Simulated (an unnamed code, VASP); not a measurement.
# Two plane-wave programs on Sc3CoAs

```
Co As Sc
1.0
     4.94998    0.00000    0.00000
     0.00000    4.94998    0.00000
     0.00000    0.00000    4.94998
Co As Sc
1 1 3
Direct
  0.00000 0.00000 0.00000
  0.50000 0.50000 0.50000
  0.50000 0.50000 0.00000
  0.00000 0.50000 0.50000
  0.50000 0.00000 0.50000
```

Alike in both runs: functional PBE; k mesh 4 × 4 × 4; no spin polarisation.

The unnamed code relaxed the structure, and its values are those at the end. VASP's run is a single point on that final structure, the one shown.

|  | VASP | unnamed code |
| --- | --- | --- |
| version | VASP 6.6.1 | unnamed code |
| potentials or method | VASP PAW PBE potentials, release 64 (Co, As, Sc_sv) | PAW plane waves |
| plane-wave cutoff (eV) | 600 | 420 |
| occupations | fermi-dirac, width 0.1 eV | fermi-dirac |
| valence electrons in the cell | 47 | 65 |

|  | VASP | unnamed code | unnamed code less VASP |
| --- | --- | --- | --- |
| gap on the k mesh at the Fermi level (eV) | none | none | - |
| pressure (GPa) | 0.4 | 0.0 | -0.35 |

A gap of «none» marks a metal or a gap that the smearing closes. VASP's potentials hold 47 valence electrons a cell and the unnamed code's 65, so a difference there can come from the potentials and not from the codes.

How long it took:

- unnamed code: 27 s of wall time on 1 thread of an Arm Neoverse V2, started by `dft run input.yaml --threads 1 --pin off --max-ram 2560MiB --backend cpu --events-out ev --progress --plain --runs-dir out`.

Each time is that of a single run on a shared host, so it is rough. The unnamed code's time covers its whole relaxation, of 9 steps. The unnamed code was a development build. These times show the scale of the cost.
